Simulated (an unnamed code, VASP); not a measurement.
**Two plane-wave programs on PdPt2S6**

```
Pd Pt S
1.0
     3.57126    0.00000    0.00000
    -1.78563    3.09280    0.00000
     0.00000    0.00000   18.96191
Pd Pt S
1 2 6
Direct
  0.00000 0.00000 0.00000
  0.00000 0.00000 0.33229
  0.00000 0.00000 0.66771
  0.33333 0.66667 0.06487
  0.33333 0.66667 0.39718
  0.33333 0.66667 0.73259
  0.66667 0.33333 0.26741
  0.66667 0.33333 0.60282
  0.66667 0.33333 0.93513
```

Alike in both runs: functional PBE; k mesh 12 × 12 × 2; occupations gaussian, width 0.02 eV; no spin polarisation.

The unnamed code relaxed the structure, and its values are those at the end. VASP's run is a single point on that final structure, the one shown.

|  | VASP | unnamed code |
| --- | --- | --- |
| version | VASP 6.6.1 | unnamed code |
| potentials or method | VASP PAW PBE potentials, release 64 (Pd, Pt, S), cutoff 520 eV | scalar-relativistic, plane waves, PAW |
| valence electrons in the cell | 66 | 90 |

VASP gave:

```
gap on the k mesh at the Fermi level (eV) : 1.05
least direct gap on the mesh (eV)         : 1.19
pressure (GPa)                            : -0.3
rms of the force components (eV/Å)        : 0.016
```

Task: Which values does the unnamed code return?

Result: gap on the k mesh at the Fermi level (eV): 1.06; least direct gap on the mesh (eV): 1.19; pressure (GPa): 0.0; rms of the force components (eV/Å): 0.000.

The functional is the same, so the differences come from potentials, cutoffs and numerics. VASP's potentials hold 66 valence electrons a cell and the unnamed code's 90, so a difference there can come from the potentials and not from the codes.

Spin-orbit coupling is off throughout.

Run times:

- unnamed code: 61 s of wall time on 1 thread of an Intel Xeon Platinum 8259CL (Skylake/Cascade Lake), started by `dft run input.yaml --threads 1 --pin off --max-ram 2560MiB --backend cpu --events-out ev --progress --plain --runs-dir out`.

Each run was timed once on a host shared with other jobs, which can slow it. The unnamed code's time covers its whole relaxation, of 2 steps. The unnamed code was a development build. These times show the scale of the cost.
